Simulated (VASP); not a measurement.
Wanted: the native input for a VASP 6.6.1 run.

* Task: single point
* Functional: LDA
* Potentials or basis: VASP PAW LDA potentials, release 64 (Cs_sv, Br)
* Cutoff: 500 eV
* k mesh: 6 × 6 × 6
* Occupations: fermi-dirac, width 0.05 eV
* Spin: no spin polarisation
* Dipole correction: no
* Further INCAR settings: ALGO = Normal; EDIFF = 1e-06; NBANDS = 15

The structure of CsBr lies in POSCAR:

```
CsBr
1.0
    4.2671606992      0.0000000000      0.0000000000
    0.0000000000      4.2671606992      0.0000000000
    0.0000000000      0.0000000000      4.2671606992
Cs Br
1 1
Direct
    0.0000000000      0.0000000000      0.0000000000
    0.5000000000      0.5000000000      0.5000000000
```

These files were run (other wordings do the same):

INCAR

```
SYSTEM = CsBr
PREC = Accurate ; ENCUT = 500
EDIFF = 1E-6 ; ISMEAR = -1
SIGMA = 0.05 ; LREAL = .False.
LASPH = .True. ; NELM = 120
ALGO = Normal ; ISIF = 2
LWAVE = .False. ; LCHARG = .False.
GGA = CA ; NBANDS = 15
GGA_COMPAT = .False.
```

KPOINTS

```
Automatic mesh
0
Gamma
  6 6 6
  0 0 0
```

Potentials or basis: VASP PAW LDA potentials, release 64 (Cs_sv, Br).

Command:

```sh
$ cat potpaw_LDA.64/Cs_sv/POTCAR potpaw_LDA.64/Br/POTCAR > POTCAR
$ mpirun -np 1 vasp_std > vasp.out
```

Results of the run:

| Item | Value |
| --- | --- |
| Pressure | -1.5 GPa |
| Band gap on the k mesh | 4.19 eV |

Caveat: spin-orbit coupling is left out, which moves the levels of the heavy elements.

It took 20 s on 1 thread of Intel(R) Xeon(R) Platinum 8259CL CPU @ 2.50GHz (Skylake/Cascade Lake) (shared host), peak memory 0.16 GiB.
